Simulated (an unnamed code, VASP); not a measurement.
# One calculation of Zn, two programs

```
Zn
1.0
     2.66480    0.00000    0.00000
    -1.33240    2.30778    0.00000
     0.00000    0.00000    5.02090
Zn
2
Direct
  0.33333 0.66667 0.25000
  0.66667 0.33333 0.75000
```

Change from the starting cell: strain +0.000 along x and y, +0.015 along z, atoms carried along.

Alike in both runs: task single point; functional PBEsol; k mesh 24 × 24 × 10; occupations gaussian, width 0.15 eV; no spin polarisation.

```csv
,VASP,unnamed code
version,VASP 6.6.1,unnamed code
potentials or method,"VASP PAW PBE potentials, release 64 (Zn)","scalar-relativistic, plane waves, PAW"
plane-wave cutoff (eV),520,420
valence electrons in the cell,24,24
```

```tsv
	VASP	unnamed code	unnamed code less VASP
gap on the k mesh at the Fermi level (eV)	none	none	-
pressure (GPa)	-5.4	-6.0	-0.59
traceless stress, the component that is largest in VASP (GPa)	1.64	1.78	+0.140
```

VASP's potentials were made for PBE, not for PBEsol. A gap of «none» marks a metal or a gap that the smearing closes.

How long it took:

- unnamed code: 9.3 s of wall time on 1 thread of an Arm Neoverse V1, started by `dft run input.yaml --threads 1 --pin off --max-ram 2560MiB --backend cpu --events-out ev --progress --plain --runs-dir out`.

Each run was timed once on a shared host, so it is rough. A time includes anything else that the run computed. The unnamed code was a development build. These times show the scale of the cost.
